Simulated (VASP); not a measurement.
A run of VASP 6.6.1 is set up as follows.

INCAR

```
PREC = Accurate ; ENCUT = 600
EDIFF = 1E-6 ; ISMEAR = 0
SIGMA = 0.02 ; LREAL = F
LASPH = T ; NELM = 120
ALGO = Normal ; ISIF = 2
LWAVE = F ; LCHARG = F
GGA = PE ; NBANDS = 16
GGA_COMPAT = F
```

Contents of KPOINTS:

```
regular mesh
0
Gamma
  18 18 6
```

Contents of POSCAR:

```
BN
1.0
    2.4800819113      0.0000000000      0.0000000000
   -1.2400409557      2.1478139386      0.0000000000
    0.0000000000      0.0000000000      5.4883660531
B N
2 2
Direct
    0.3333333333      0.6666666667      0.2500000000
    0.6666666667      0.3333333333      0.7500000000
    0.3333333333      0.6666666667      0.7500000000
    0.6666666667      0.3333333333      0.2500000000
```

Potentials or basis: VASP PAW PBE potentials, release 64 (B, N).

The run is started by

```bash
$ cat potpaw_PBE.64/B/POTCAR potpaw_PBE.64/N/POTCAR > POTCAR
$ mpirun -np 1 vasp_std > vasp.out
```

(1) Estimate the band gap on the k mesh.

(2) What does it give for the pressure?

## Answers

(1) 4.01 eV (least direct gap 4.33 eV).

(2) 18.6 GPa.

Caveat: the cell stands under pressure.

Cost: the PBE single point behind this (4 atoms in its input) took 77 s of wall time on one MPI rank of Intel Xeon 8481C. The host was shared, so the time is rough.
